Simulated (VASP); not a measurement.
Set up this calculation in VASP 6.6.1, as the native input.

| Quantity | Value |
| --- | --- |
| Task | single point |
| Functional | PBE |
| Potentials or basis | VASP PAW PBE potentials, release 64 (Cu, O) |
| Cutoff | 520 eV |
| k mesh | 2 × 2 × 2 |
| Occupations | methfessel-paxton, width 0.1 eV |
| Spin | no spin polarisation |
| Dipole correction | no |
| Further INCAR settings | LREAL = Auto; ALGO = Normal; EDIFF = 1e-06; NBANDS = 393 |

The structure of Cu64O (a cell with a defect) lies in POSCAR:

```
Cu64O
1.0
    0.0000000000      7.2607001300      7.2607001300
    7.2607001300      0.0000000000      7.2607001300
    7.2607001300      7.2607001300      0.0000000000
Cu O
64 1
Direct
    0.0006395389      0.0005467104     -0.0003051359
   -0.0003992728     -0.0005087664      0.2496661434
    0.0003637390      0.0002116876      0.4999959969
   -0.0003832964     -0.0005020177      0.7517919625
   -0.0023029460      0.2503197994      0.0026564931
    0.0003722093      0.2497978800      0.2504166909
    0.0003377773      0.2497989819      0.4999912453
   -0.0023435756      0.2503228294      0.7499199667
   -0.0023643725      0.4997361047      0.0026750864
   -0.0003963805      0.5016193941      0.2496498915
   -0.0023346922      0.4997156521      0.5004782507
   -0.0027945652      0.5009860530      0.7511666096
    0.0006705276      0.7494985886     -0.0003465919
    0.0006533805      0.7495022384      0.2507204495
   -0.0023218835      0.7524874189      0.5004854126
   -0.0023227099      0.7524757120      0.7499026819
    0.2504171729     -0.0024515542      0.0026633795
    0.2499163948      0.0002199512      0.2504098734
    0.2499254848      0.0002284904      0.4999633555
    0.2504144184     -0.0024591292      0.7499081222
    0.2491660539      0.2490309430      0.0031349594
    0.2499333353      0.2497938171      0.2504017474
    0.2491480116      0.2490200625      0.4992159069
    0.2378946891      0.2376911275      0.7624402469
    0.2504113195      0.4997469163      0.0026725384
    0.2504220623      0.4997228139      0.2477208076
    0.2378154268      0.5122684360      0.4879099035
    0.2378049595      0.5122716038      0.7625678517
    0.2485465544      0.7505591613      0.0007137053
    0.2504285355      0.7524692388      0.2477184662
    0.2491608203      0.7529221566      0.4992181105
    0.2504370057      0.7524847332      0.7498779598
    0.4998433257     -0.0024633299      0.0026666161
    0.5017368759     -0.0004926522      0.2496402506
    0.4998427059     -0.0024638120      0.5004892001
    0.5011322510     -0.0029280923      0.7511640616
    0.4998478707      0.2503402520      0.0026529811
    0.4998391250      0.2503277876      0.2477201878
    0.5124302661      0.2377169514      0.4878882803
    0.5124269607      0.2376591057      0.7625393421
    0.5003361845      0.5002461106     -0.0000238269
    0.5011087684      0.5010191076      0.2472435809
    0.5125091842      0.5123268326      0.4878399378
    0.5011105589      0.5010009276      0.7511590346
    0.5003670355      0.7498059282     -0.0000314019
    0.4998283134      0.7525142758      0.2477119930
    0.4998337536      0.7525012605      0.5004864455
    0.5003508525      0.7498073743      0.7504059392
    0.7496118697      0.0005558693     -0.0003288939
    0.7495901776      0.0005608963      0.2507165242
    0.7526046941     -0.0024580274      0.5004988410
    0.7526378865     -0.0024567879      0.7498987567
    0.7506802240      0.2484377495      0.0007342267
    0.7526183980      0.2503095387      0.2477279695
    0.7530841244      0.2490160684      0.4992223801
    0.7525949154      0.2503138771      0.7499112899
    0.7499267843      0.5002416344     -0.0000291294
    0.7526133020      0.4997138616      0.2477147476
    0.7526265928      0.4997228828      0.5004989787
    0.7499010292      0.5002365385      0.7504168197
    0.7506739574      0.7505750689      0.0007198342
    0.7495859769      0.7494691838      0.2507464800
    0.7506904847      0.7505608829      0.4985824280
    0.7499305029      0.7497880924      0.7504093824
    0.3751848239      0.3751012232      0.6251484593
```

The input as run:

INCAR

```
SYSTEM = Cu64O
ALGO     = Normal         ! electronic algorithm
EDIFF    = 1E-6           ! SCF threshold, eV
ENCUT    = 520            ! plane-wave cutoff, eV
GGA      = PE             ! functional
ISIF     = 2              ! what is computed and relaxed
ISMEAR   = 1              ! smearing method
LASPH    = .True.         ! aspherical terms in the spheres
LCHARG   = .False.        ! write CHGCAR
LREAL    = Auto         
LUSENCCL = .False.      
LWAVE    = .False.        ! write WAVECAR
NBANDS   = 393            ! bands
NELM     = 60             ! most SCF steps
PREC     = Accurate       ! precision mode
SIGMA    = 0.1            ! smearing width, eV
```

KPOINTS

```
k-points
0
Gamma
  2 2 2
  0 0 0
```

Potentials or basis: VASP PAW PBE potentials, release 64 (Cu, O).

The run is started by

```sh
$ cat potpaw_PBE.64/Cu/POTCAR potpaw_PBE.64/O/POTCAR > POTCAR
$ mpirun -np 1 vasp_std > vasp.out
```

It gave:

```
Pressure               : 3.3 GPa
Largest force          : 0.007 eV/Å
Band gap on the k mesh : zero (bands 355 and 356 overlap by 0.21 eV)
```

Caveat: the k points lie up to 0.37 Å⁻¹ apart.

Run time: 13 min on 1 × NVIDIA H100 80GB with 1 thread of AMD EPYC 7R13 Processor (Zen 3), with other jobs on the host, peak memory 2.8 GiB.
